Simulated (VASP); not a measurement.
Set up this calculation in VASP 6.6.1, as the native input.

| Item | Value |
| --- | --- |
| Task | electric field gradients |
| Functional | PBE |
| Potentials or basis | VASP PAW PBE potentials, release 64 (C) |
| Cutoff | 520 eV |
| k mesh | 13 × 13 × 13 |
| Occupations | fermi-dirac, width 0.05 eV |
| Spin | no spin polarisation |
| Dipole correction | no |
| Further INCAR settings | ALGO = Normal; EDIFF = 1e-08; NBANDS = 11 |

The structure of C lies in POSCAR:

```
C
1.0
    0.0000000000      1.8034657455      1.8034657455
    1.8034657455      0.0000000000      1.8034657455
    1.8034657455      1.8034657455      0.0000000000
C
2
Direct
    0.0000000000      0.0000000000      0.0000000000
    0.2500000000      0.2500000000      0.2500000000
```

This cell differs from its parent crystal: volume scaled by 1.03.

These files were run (other wordings do the same):

INCAR

```
PREC     = Accurate       # precision mode
ENCUT    = 520            # plane-wave cutoff, eV
EDIFF    = 1E-8           # SCF threshold, eV
ISMEAR   = -1             # smearing method
SIGMA    = 0.05           # smearing width, eV
LREAL    = F              # projectors in reciprocal space
LASPH    = T              # aspherical terms in the spheres
NELM     = 120            # most SCF steps
ALGO     = Normal         # electronic algorithm
ISIF     = 2              # what is computed and relaxed
LWAVE    = F              # write WAVECAR
LCHARG   = F              # write CHGCAR
GGA      = PE             # functional
LEFG     = T            
NBANDS   = 11             # bands
GGA_COMPAT= F
```

KPOINTS

```
Automatic mesh
0
Gamma
  13 13 13
```

Potentials or basis: VASP PAW PBE potentials, release 64 (C).

The run is started by

```bash
$ cat potpaw_PBE.64/C/POTCAR > POTCAR
$ mpirun -np 1 vasp_std > vasp.out
```

It gave:

* Pressure: -11.6 GPa
* Band gap on the k mesh: 4.07 eV, indirect (least direct gap 5.50 eV)

Caveat: without QUAD_EFG the Cq values of the log hold for a quadrupole moment of 1 mb, not for the nuclei.

It took 9.5 s on 1 thread of Intel Xeon 6975P-C, on a shared host, peak memory 0.12 GiB.
